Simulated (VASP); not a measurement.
Here is a VASP 6.6.1 calculation.

Contents of INCAR:

```
ALGO = Normal
EDIFF = 1E-7
EDIFFG = -0.01
ENCUT = 600
GGA = PE
IBRION = 2
ISIF = 3
ISMEAR = 0
LASPH = T
LCHARG = F
LREAL = F
LWAVE = F
NELM = 100
NSW = 100
PREC = Accurate
SIGMA = 0.1
```

The input KPOINTS:

```
k-points
0
Gamma
  8 8 4
```

Contents of POSCAR:

```
Sc2GaAs3
1.0
    3.7786909928      0.0000000000      0.0000000000
    0.0000000000      3.7786909928      0.0000000000
    0.0000000000      0.0000000000     10.1392727291
Sc Ga As
2 1 3
Direct
    0.0000000000      0.0000000000      0.9246232652
    0.5000000000      0.5000000000      0.6489442143
    0.5000000000      0.5000000000      0.1696056103
    0.0000000000      0.0000000000      0.6347462049
    0.0000000000      0.0000000000      0.2099190521
    0.5000000000      0.5000000000      0.9121616633
```

Potentials or basis: VASP PAW PBE potentials, release 64 (Sc_sv, Ga_d, As).

Launch:

```sh
$ cat potpaw_PBE.64/Sc_sv/POTCAR potpaw_PBE.64/Ga_d/POTCAR potpaw_PBE.64/As/POTCAR > POTCAR
$ mpirun -np 1 vasp_std > vasp.out
```

(1) Predict the relaxed volume.

(2) What does it give for the space group after relaxing (to 0.1 Å)?

(3) What does it give for the band gap on the k mesh?

(4) Predict the relaxed cell.

## Answers

(1) 24.20 Å³/atom.

(2) P4mm (No. 99).

(3) zero (bands 25 and 26 overlap by 1.33 eV).

(4) a = 3.783 Å, b = 3.783 Å, c = 10.147 Å, α = 90.00°, β = 90.00°, γ = 90.00°.

Caveat: this functional lacks dispersion, which binds layers or chains, so the pressure and a relaxed spacing across them are unreliable.

The PBE cell relaxation behind this (6 atoms in its input) took 8 min on one MPI rank of Intel Xeon Platinum 8259CL (Skylake/Cascade Lake). The host was shared with other jobs.
